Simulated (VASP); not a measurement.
# LiH (Fm-3m) in VASP: settings compared

Aim: see how the results for LiH move with the level of theory and the settings. Levels: PBEsol, r2SCAN, HSE06. Tasks: single point.

All numbers are computed with VASP 6.6.1; they aren't measurements. Logs are shortened: lines on timing, memory, paths and dates and some standing lists are left out, and cuts for length are marked.

### Step 1. The cell of the first run

It takes space group Fm-3m (No. 225, cubic). Conventional cell: a = 3.997 Å, b = 3.997 Å, c = 3.997 Å, α = 90.00°, β = 90.00°, γ = 90.00°. Li (site symmetry m-3m) has 6 H at 2.00 Å within 2.6 Å. H (site symmetry m-3m) has 6 Li at 2.00 Å within 2.6 Å.

### Step 2. Single point, PBEsol

INCAR

```
  PREC = Accurate
  ENCUT = 750
  EDIFF = 1E-6
  ISMEAR = 0
  SIGMA = 0.01
  LREAL = False
  LASPH = True
  NELM = 120
  ALGO = Normal
  ISIF = 2
  LWAVE = False
  LCHARG = False
  GGA = PS
  NBANDS = 9
  GGA_COMPAT = False
```

KPOINTS

```
regular mesh
0
Gamma
  4 4 4
```

POSCAR

```
LiH
1.0
    0.0000000000      1.9984726920      1.9984726920
    1.9984726920      0.0000000000      1.9984726920
    1.9984726920      1.9984726920      0.0000000000
Li H
1 1
Direct
    0.0000000000      0.0000000000      0.0000000000
    0.5000000000      0.5000000000      0.5000000000
```

Potentials or basis: VASP PAW PBE potentials, release 64 (Li_sv, H).

The run is started by

```console
> cat potpaw_PBE.64/Li_sv/POTCAR potpaw_PBE.64/H/POTCAR > POTCAR
> mpirun -np 1 vasp_std > vasp.out
```

OUTCAR:

```text
PREC = Accurate
   ENCUT = 750
   EDIFF = 1E-6
   ISMEAR = 0
   LREAL = False
   LASPH = True
   NELM = 120
   ISIF = 2
   GGA = PS

 ion  position               nearest neighbor table
   1  0.000  0.000  0.000-
   2  0.500  0.500  0.500-

  LATTYP: Found a face centered cubic cell.
 ALAT       =     3.9969453840

  Lattice vectors:

 A1 = (   0.0000000000,   1.9984726920,   1.9984726920)
 A2 = (   1.9984726920,   0.0000000000,   1.9984726920)
 A3 = (   1.9984726920,   1.9984726920,   0.0000000000)

Analysis of symmetry for initial positions (statically):
=====================================================================
 Subroutine PRICEL returns:
 Original cell was already a primitive cell.

 Routine SETGRP: Setting up the symmetry group for a
 face centered cubic supercell.

 Subroutine GETGRP returns: Found 48 space group operations
 (whereof 48 operations were pure point group operations)
 out of a pool of 48 trial point group operations.

The static configuration has the point symmetry O_h .

Analysis of symmetry for dynamics (positions and initial velocities):
=====================================================================
 Subroutine PRICEL returns:
 Original cell was already a primitive cell.

 Routine SETGRP: Setting up the symmetry group for a
 face centered cubic supercell.

 Subroutine GETGRP returns: Found 48 space group operations
 (whereof 48 operations were pure point group operations)
 out of a pool of 48 trial point group operations.

The dynamic configuration has the point symmetry O_h .

 Subroutine INISYM returns: Found 48 space group operations
 (whereof 48 operations are pure point group operations),
 and found     1 'primitive' translations

----------------------------------------------------------------------------------------

                                     Primitive cell

  volume of cell :      15.9634

  direct lattice vectors                    reciprocal lattice vectors
     0.000000000  1.998472692  1.998472692    -0.250191059  0.250191059  0.250191059
     1.998472692  0.000000000  1.998472692     0.250191059 -0.250191059  0.250191059
     1.998472692  1.998472692  0.000000000     0.250191059  0.250191059 -0.250191059

  length of vectors
     2.826267185  2.826267185  2.826267185     0.433343626  0.433343626  0.433343626

  position of ions in fractional coordinates (direct lattice)
     0.000000000  0.000000000  0.000000000
     0.500000000  0.500000000  0.500000000

  ion indices of the primitive-cell ions
   primitive index   ion index
                 1           1
                 2           2

----------------------------------------------------------------------------------------

 KPOINTS: regular mesh

Automatic generation of k-mesh.
 Grid dimensions read from file:
 generate k-points for:    4    4    4

 Generating k-lattice:

  Cartesian coordinates                     Fractional coordinates (reciprocal lattice)
    -0.062547765  0.062547765  0.062547765     0.250000000  0.000000000  0.000000000
     0.062547765 -0.062547765  0.062547765     0.000000000  0.250000000  0.000000000
     0.062547765  0.062547765 -0.062547765     0.000000000  0.000000000  0.250000000

  Length of vectors
     0.108335907  0.108335907  0.108335907

  Shift w.r.t. Gamma in fractional coordinates (k-lattice)
     0.000000000  0.000000000  0.000000000

 Subroutine IBZKPT returns following result:
 ===========================================

 Found      8 irreducible k-points:

 Following reciprocal coordinates:
            Coordinates               Weight
  0.000000  0.000000  0.000000      1.000000
  0.250000  0.000000  0.000000      8.000000
  0.500000  0.000000  0.000000      4.000000
  0.250000  0.250000  0.000000      6.000000
  0.500000  0.250000  0.000000     24.000000
 -0.250000  0.250000  0.000000     12.000000
  0.500000  0.500000  0.000000      3.000000
 -0.250000  0.500000  0.250000      6.000000
   k-points           NKPTS =      8   k-points in BZ     NKDIM =      8   number of bands    NBANDS=      9
   number of dos      NEDOS =    301   number of ions     NIONS =      2
   total plane-waves  NPLWV =  21952
   dimension x,y,z NGX =    28 NGY =   28 NGZ =   28
   dimension x,y,z NGXF=    56 NGYF=   56 NGZF=   56
   ions per type =               1   1
   NGX,Y,Z   is equivalent  to a cutoff of  16.47, 16.47, 16.47 a.u.
   NGXF,Y,Z  is equivalent  to a cutoff of  32.94, 32.94, 32.94 a.u.
 SYSTEM =  unknown system
   PREC   = accura    normal or accurate (medium, high low for compatibility)
   ISTART =      0    job   : 0-new  1-cont  2-samecut
   ICHARG =      2    charge: 1-file 2-atom 10-const
   ISPIN  =      1    spin polarized calculation?
   LNONCOLLINEAR =      F non collinear calculations
   LSORBIT =      F    spin-orbit coupling
   LASPH  =      T    aspherical Exc in radial PAW
   ENCUT  =  750.0 eV  55.12 Ry    7.42 a.u.   6.31  6.31  6.31*2*pi/ulx,y,z
   NELM   =    120;   NELMIN=  2; NELMDL= -5     # of ELM steps
   EDIFF  = 0.1E-05   stopping-criterion for ELM
   LREAL  =      F    real-space projection
   EDIFFG = 0.1E-04   stopping-criterion for IOM
   NSW    =      0    number of steps for IOM
   IBRION =     -1    ionic relax: 0-MD 1-quasi-New 2-CG
   NFREE  =      0    steps in history (QN), initial steepest desc. (CG)
   ISIF   =      2    stress and relaxation
   ISYM   =      2    0-nonsym 1-usesym 2-fastsym
   POTIM  = 0.5000    time-step for ionic-motion
   TEBEG  =    0.0;   TEEND  =   0.0 temperature during run
   PSTRESS=    0.0 pullay stress
   NELECT =       4.0000    total number of electrons
   NUPDOWN=      -1.0000    fix difference up-down
   EMIN   =  10.00;   EMAX   =-10.00  energy-range for DOS
   EFERMI =   0.00;   METHOD = LEGACY
   ISMEAR =     0;   SIGMA  =   0.01  broadening in eV -4-tet -1-fermi 0-gaus
   EFERMI_NEDOS =   21; number of points for ismear=-14 and -15
   IALGO  =     38    algorithm
   IMIX   =      4    mixing-type and parameters
     AMIX     =   0.40;   BMIX     =  1.00
     AMIX_MAG =   1.60;   BMIX_MAG =  1.00
  volume/ion in A,a.u.               =       7.98        53.86
  Fermi-wavevector in a.u.,A,eV,Ry     =   1.032096  1.950378 14.493217  1.065221
  Thomas-Fermi vector in A             =   2.166276
   LORBIT       =      0    0 simple, 1 ext, 2 COOP (PROOUT), +10 PAW based schemes
   GGA     = PS    functional components
   LHFCALC =     F    Hartree Fock is set to
   AEXX    =    0.0000 exact exchange contribution
   IVDW    =     0    specifies the selected vdW correction
   LEPSILON=     F    determine dielectric tensor
   LRPA    =     F    only Hartree local field effects (RPA)
 non-spin polarized calculation
 Gauss-broadening in eV      SIGMA  =   0.01
  energy-cutoff  :      750.00
  volume of cell :       15.96
 maximum number of plane-waves:       754
 NGX is ok and might be reduce to    28
   NGX = 13   NGY = 13   NGZ = 13

 number of electron       4.0000001 magnetization

 Free energy of the ion-electron system (eV)
  ---------------------------------------------------
  ext. energy  EPLUGINS =         0.00000000
  ---------------------------------------------------
  free energy    TOTEN  =        -6.10425494 eV

  energy without entropy =       -6.10425494  energy(sigma->0) =       -6.10425494

 E-fermi :   0.4092     XC(G=0):  -8.6337

 val. band max:        0.2153794585   @ k =   0.5000   0.5000   0.0000
 cond. band min:       2.9417146731   @ k =   0.5000   0.5000   0.0000
 fundamental gap:      2.7263352146
 Fermi energy:         0.4091950053

 k-point     1 :       0.0000    0.0000    0.0000
  band No.  band energies     occupation
      1     -43.5011      2.00000
      2      -5.3754      2.00000
      3      16.4212      0.00000
      4      18.0150      0.00000
      5      18.0150      0.00000
      6      18.0151      0.00000
      7      22.6468      0.00000
      8      22.6468      0.00000
      9      22.6468      0.00000

 k-point     2 :       0.2500    0.0000    0.0000
  band No.  band energies     occupation
      1     -43.4754      2.00000
      2      -4.2993      2.00000
      3       9.7975      0.00000
      4      15.2702      0.00000
      5      16.7311      0.00000
      6      16.7311      0.00000
      7      22.2728      0.00000
      8      22.2728      0.00000
      9      23.6659      0.00000

 k-point     3 :       0.5000    0.0000    0.0000
  band No.  band energies     occupation
      1     -43.4498      2.00000
      2      -2.5180      2.00000
      3       4.9102      0.00000
      4      13.8531      0.00000
      5      16.5733      0.00000
      6      16.5733      0.00000
      7      19.1870      0.00000
      8      19.1870      0.00000
      9      27.4598      0.00000

 k-point     4 :       0.2500    0.2500    0.0000
  band No.  band energies     occupation
      1     -43.4673      2.00000
      2      -3.8278      2.00000
      3      10.6062      0.00000
      4      13.0973      0.00000
      5      13.0973      0.00000
      6      16.2873      0.00000
      7      17.8620      0.00000
      8      26.9424      0.00000
      9      29.9786      0.00000

 k-point     5 :       0.5000    0.2500    0.0000
  band No.  band energies     occupation
      1     -43.4420      2.00000
      2      -1.6031      2.00000
      3       5.4586      0.00000
      4       8.9838      0.00000
      5      12.5605      0.00000
      6      16.4135      0.00000
      7      21.6175      0.00000
      8      26.4759      0.00000
      9      28.3830      0.00000

 k-point     6 :      -0.2500    0.2500    0.0000
  band No.  band energies     occupation
      1     -43.4502      2.00000
      2      -2.5704      2.00000
      3       7.5405      0.00000
      4       8.4153      0.00000
      5      15.3326      0.00000
      6      15.9647      0.00000
      7      23.3507      0.00000
      8      25.6154      0.00000
      9      27.2551      0.00000

 k-point     7 :       0.5000    0.5000    0.0000
  band No.  band energies     occupation
      1     -43.4343      2.00000
      2       0.2154      2.00000
      3       2.9417      0.00000
      4      10.8639      0.00000
      5      10.8639      0.00000
      6      13.9434      0.00000
      7      17.4680      0.00000
      8      34.9685      0.00000
      9      34.9685      0.00000

 k-point     8 :      -0.2500    0.5000    0.2500
  band No.  band energies     occupation
      1     -43.4339      2.00000
      2      -0.0266      2.00000
      3       5.2442      0.00000
      4       5.2442      0.00000
      5      11.8821      0.00000
      6      17.8002      0.00000
      7      24.1744      0.00000
      8      24.1744      0.00000
      9      28.2497      0.00000

------------------------ aborting loop because EDIFF is reached ----------------------------------------

  FORCE on cell =-STRESS in cart. coord.  units (eV):
  Direction    XX          YY          ZZ          XY          YZ          ZX
  --------------------------------------------------------------------------------------
  -------------------------------------------------------------------------------------
  Total       -0.0147224     -0.0147224     -0.0147224      0.0000000      0.0000000      0.0000000
  in kB       -1.4776211     -1.4776211     -1.4776211      0.0000000      0.0000000      0.0000000
  external PRESSURE =      -1.4776211 kB  Pullay stress =       0.0000000 kB

 VOLUME and BASIS-vectors are now :
 -----------------------------------------------------------------------------
  energy-cutoff  :      750.00
  volume of cell :       15.96
      direct lattice vectors                 reciprocal lattice vectors
     0.000000000  1.998472692  1.998472692    -0.250191059  0.250191059  0.250191059
     1.998472692  0.000000000  1.998472692     0.250191059 -0.250191059  0.250191059
     1.998472692  1.998472692  0.000000000     0.250191059  0.250191059 -0.250191059

 POSITION                                       TOTAL-FORCE (eV/Angst)
 -----------------------------------------------------------------------------------
      0.00000      0.00000      0.00000         0.000000     -0.000000      0.000000
      1.99847      1.99847      1.99847        -0.000000      0.000000     -0.000000
 -----------------------------------------------------------------------------------
    total drift:                                0.000000      0.000000      0.000000

  FREE ENERGIE OF THE ION-ELECTRON SYSTEM (eV)
  ---------------------------------------------------
  free  energy   TOTEN  =        -6.1042549370 eV

  energy  without entropy=       -6.1042549370  energy(sigma->0) =       -6.10425494
```

It took 2.5 s on 1 thread of AMD EPYC 7R13 (Zen 3), shared host; peak memory 0.11 GiB.

Results:

```
Free energy            : -6.1043 eV
Pressure               : -0.1 GPa
Band gap on the k mesh : 2.73 eV
```

Caveat: the k points lie up to 0.68 Å⁻¹ apart; the PAW data sets were made with another functional, which shifts forces and pressure a little.

### Step 3. Single point, PBEsol

INCAR

```
SYSTEM = LiH
PREC = Accurate
ENCUT = 750
EDIFF = 1E-6
ISMEAR = 0
SIGMA = 0.01
LREAL = .False.
LASPH = .True.
NELM = 120
ALGO = Normal
ISIF = 2
LWAVE = .False.
LCHARG = .False.
GGA = PS
NBANDS = 9
GGA_COMPAT = .False.
```

KPOINTS

```
regular mesh
0
Gamma
  6 6 6
  0 0 0
```

POSCAR is that of step 2.

Potentials or basis: VASP PAW PBE potentials, release 64 (Li_sv, H).

The run is started by

```console
> cat potpaw_PBE.64/Li_sv/POTCAR potpaw_PBE.64/H/POTCAR > POTCAR
> mpirun -np 1 vasp_std > vasp.out
```

Wall time 3.7 s (1 thread of AMD EPYC 7R13 (Zen 3), shared host); peak memory 0.11 GiB.

The run converged. Its results:

| Quantity | Value |
| --- | --- |
| Free energy | -6.1198 eV |
| Pressure | -0.5 GPa |
| Band gap on the k mesh | 2.74 eV |

Levels at points of the mesh, in eV from the valence-band top:
```tsv
k point	band 1	band 2	band 3	band 4	band 5	band 6
(0.00, 0.00, 0.00)	-43.69	-5.58	16.20	17.82	17.82	17.82
(0.50, 0.00, 0.00)	-43.64	-2.73	4.71	13.64	16.37	16.37
(0.50, 0.50, 0.00)	-43.62	0.00	2.74	10.66	10.66	13.74
```

Caveat: the k points lie up to 0.45 Å⁻¹ apart; the PAW data sets were made with another functional, which shifts forces and pressure a little.

### Step 4. Single point, r2SCAN

POSCAR is that of step 3.

INCAR.step1

```
  ALGO = Normal
  EDIFF = 1E-5
  ENCUT = 830
  GGA = PE
  GGA_COMPAT = F
  ISMEAR = 0
  LASPH = T
  LCHARG = F
  LREAL = F
  LWAVE = T
  NBANDS = 9
  NELM = 120
  PREC = Accurate
  SIGMA = 0.01
```

INCAR.step2

```
  ALGO = Normal
  EDIFF = 1E-6
  ENCUT = 830
  GGA_COMPAT = F
  ISIF = 2
  ISMEAR = 0
  ISTART = 1
  LASPH = T
  LCHARG = F
  LMIXTAU = T
  LREAL = F
  LWAVE = F
  METAGGA = R2SCAN
  NBANDS = 9
  NELM = 120
  PREC = Accurate
  SIGMA = 0.01
```

KPOINTS

```
k-points
0
Gamma
  8 8 8
```

The run is started by

```console
> cat potpaw_PBE.64/Li_sv/POTCAR potpaw_PBE.64/H/POTCAR > POTCAR
> cp INCAR.step1 INCAR
> mpirun -np 1 vasp_std > vasp.out
> cp INCAR.step2 INCAR
> mpirun -np 1 vasp_std > vasp.out
```

It took 34 s on 1 thread of AMD EPYC 7R13 (Zen 3), shared host; peak memory 0.12 GiB.

The run converged. Its results:

```yaml
Free_energy: -6.8188 eV
Pressure: 0.2 GPa
Band_gap_on_the_k_mesh: 3.57 eV
```

Levels at points of the mesh, in eV from the valence-band top:
```csv
k point,band 1,band 2,band 3,band 4,band 5
"(0.00, 0.00, 0.00)",-45.71,-5.49,17.73,19.47,19.47
"(0.50, 0.00, 0.00)",-45.66,-2.66,5.68,15.01,18.22
"(0.50, 0.50, 0.00)",-45.65,0.00,3.57,11.78,11.78
```

Caveat: the PAW data sets were made with another functional, which shifts forces and pressure a little. r2SCAN opens gaps a little over a GGA but as a rule still falls short of measured ones.

[end of part 1 of 2]
